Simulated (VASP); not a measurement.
RbCl:

```
Rb Cl
1.0
     0.00000    3.27400    3.27400
     3.27400    0.00000    3.27400
     3.27400    3.27400    0.00000
Rb Cl
1 1
Direct
  0.00000 0.00000 0.00000
  0.50000 0.50000 0.50000
```

Base run:

| Property | Result |
| --- | --- |
| Program | VASP 6.6.1 |
| Functional | r2SCAN |
| Potentials or basis | VASP PAW PBE potentials, release 64 (Rb_sv, Cl) |
| Cutoff | 550 eV |
| k mesh | 7 × 7 × 7 |
| Occupations | fermi-dirac, width 0.05 eV |
| Spin | no spin polarisation |

Its results: band gap on the k mesh 5.65 eV; pressure 0.6 GPa.

Problem. The run is repeated on the same cell with these changes: functional from r2SCAN to LDA; potentials or basis from VASP PAW PBE potentials, release 64 (Rb_sv, Cl) to VASP PAW LDA potentials, release 64 (Rb_sv, Cl); cutoff from 550 eV to 500 eV. What comes out?

Solution. Band gap on the k mesh 4.60 eV; pressure -1.4 GPa.

Caveats: an odd mesh through Γ misses points on the zone boundary, where band edges can lie; the PAW data sets were made with another functional, which shifts forces and pressure a little (at least some runs).

Wall-clock times with 2 atoms in the input: LDA single point, 17 s on one MPI rank of Intel Xeon Platinum 8259CL (Skylake/Cascade Lake); r2SCAN single point, 2.4 min on one MPI rank of AMD EPYC 7R43 (Zen 3). Launch command: `mpirun -np 1 vasp_std > vasp.out`. Each time covers all that its run computed. The hosts were shared with other jobs.
